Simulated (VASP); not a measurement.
Input of a VASP 6.6.1 run:

The input INCAR:

```
PREC = Accurate ; ENCUT = 500
EDIFF = 1E-6 ; ISMEAR = 0
SIGMA = 0.01 ; LREAL = False
LASPH = True ; NELM = 120
ALGO = Normal ; ISIF = 2
LWAVE = False ; LCHARG = True
GGA = PS ; LELF = True
LVHAR = True ; NBANDS = 16
GGA_COMPAT = False
```

File KPOINTS:

```
regular mesh
0
Gamma
  10 10 10
```

The input POSCAR:

```
InP
1.0
    0.0000000000      2.9390738597      2.9390738597
    2.9390738597      0.0000000000      2.9390738597
    2.9390738597      2.9390738597      0.0000000000
In P
1 1
Direct
    0.0000000000      0.0000000000      0.0000000000
    0.2500000000      0.2500000000      0.2500000000
```

Potentials or basis: VASP PAW PBE potentials, release 64 (In_d, P).

Run with:

```console
$ cat potpaw_PBE.64/In_d/POTCAR potpaw_PBE.64/P/POTCAR > POTCAR
$ mpirun -np 1 vasp_std > vasp.out
```

Q: Estimate the band gap on the k mesh.

A: 0.57 eV.

Q: Estimate the pressure.

A: 0.0 GPa.

Caveat: semilocal functionals underestimate gaps, and a narrow one can read as zero; the PAW data sets were made with another functional, which shifts forces and pressure a little; spin-orbit coupling is left out, which moves the levels of the heavy elements.

Time and hardware: the PBEsol single point behind this (2 atoms in its input) needed 41 s on one MPI rank of Intel Xeon Platinum 8259CL (Skylake/Cascade Lake). The host was shared, so the time is rough.
